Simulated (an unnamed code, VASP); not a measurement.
## TiN in VASP and in the unnamed code

The input INCAR:

```
PREC = Accurate
ENCUT = 600
EDIFF = 1E-6
ISMEAR = -1
SIGMA = 0.05
LREAL = F
LASPH = T
NELM = 120
ALGO = Normal
ISIF = 2
LWAVE = F
LCHARG = F
GGA = PE
NBANDS = 16
GGA_COMPAT = F
```

File KPOINTS:

```
Automatic mesh
0
Gamma
  4 4 4
```

The input POSCAR:

```
TiN
1.0
    0.0000000000      2.1220000000      2.1220000000
    2.1220000000      0.0000000000      2.1220000000
    2.1220000000      2.1220000000      0.0000000000
Ti N
1 1
Direct
    0.0000000000      0.0000000000      0.0000000000
    0.5000000000      0.5000000000      0.5000000000
```

Input for the unnamed code:

```yaml
crystal:
  lattice:
    - [0.0, 2.122, 2.122]
    - [2.122, 0.0, 2.122]
    - [2.122, 2.122, 0.0]
  atoms:
    - { symbol: Ti, position: [0.0, 0.0, 0.0] }
    - { symbol: "N", position: [0.5, 0.5, 0.5] }
kpoints:
  mp_grid: { grid: [4, 4, 4] }
scf:
  occupations: { method: fermi_dirac, width: 0.05 }
hamiltonian:
  xc: pbe
  pseudopotentials: { kind: all_electron, lapw: { basis_error: 0.0005 } }
output:
  forces: true
  stress: true
  eigenvalues: true
```

Alike in both runs: task single point; functional PBE; k mesh 4 × 4 × 4; occupations fermi-dirac, width 0.05 eV; no spin polarisation.

```csv
,VASP,unnamed code
version,VASP 6.6.1,unnamed code
potentials or method,"VASP PAW PBE potentials, release 64 (Ti_sv, N), cutoff 600 eV","all-electron LAPW, scalar-relativistic"
```

```csv
,VASP,unnamed code,unnamed code less VASP
pressure (GPa),1.5,1.2,-0.31
```

The unnamed code ran all-electron here, and VASP with PAW potentials.

The k mesh is coarse, so the values compare programs but aren't converged.

How long it took:

- unnamed code: 2.8 s of wall time on 1 thread of an Arm Neoverse V1, started by `dft run input.yaml --threads 1 --pin off --max-ram 2048MiB --backend cpu --events-out ev --progress --plain --runs-dir out`.

Each time is that of a single run on a host shared with other jobs, which can slow it. A run may also have computed things that aren't shown. The unnamed code was a development build. These times show the scale of the cost.
